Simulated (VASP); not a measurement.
The system is B.

```
CELL_PARAMETERS angstrom
0.00000 1.48125 1.48125
1.48125 0.00000 1.48125
1.48125 1.48125 0.00000
ATOMIC_POSITIONS crystal
B 0.00000 0.00000 0.00000
```

This isn't the form of B at room conditions, which is rhombohedral.

* Program: VASP 6.6.1
* Task: relaxation of cell and atoms
* Functional: PBEsol
* Potentials or basis: VASP PAW PBE potentials, release 64 (B)
* Cutoff: 500 eV
* k mesh: 23 × 23 × 23
* Occupations: fermi-dirac, width 0.08 eV
* Spin: no spin polarisation

At the start: pressure -24.6 GPa; volume 6.50 Å³/atom.

Question: How do energy, volume and symmetry change on relaxing?

Answer: Over 3 steps the energy falls by 55.9 meV/atom and the volume is 5.83 Å³/atom (-10.3 %); space group Fm-3m (No. 225, to 0.1 Å) before and after.

The path:
```tsv
step	energy change (eV)	largest force (eV/Å)	pressure (GPa)	volume (Å³)
1	0.0000	0.0000	-24.59	6.50
2	-0.0477	0.0000	11.96	5.61
3	-0.0559	0.0000	0.05	5.83
```

Final structure:
```
CELL_PARAMETERS angstrom
0.00000 1.42866 1.42866
1.42866 0.00000 1.42866
1.42866 1.42866 0.00000
ATOMIC_POSITIONS crystal
B 0.00000 0.00000 0.00000
```

Caveat: the PAW data sets were made with another functional, which shifts forces and pressure a little; an odd number of electrons without spin polarisation forces a metal; a magnetic or distorted state may lie lower.

Timing: the PBEsol cell relaxation behind this needed 9.1 s of wall time on one MPI rank of Intel Xeon 8481C. Launch command: `mpirun -np 1 vasp_std > vasp.out`. The host was shared with other jobs.
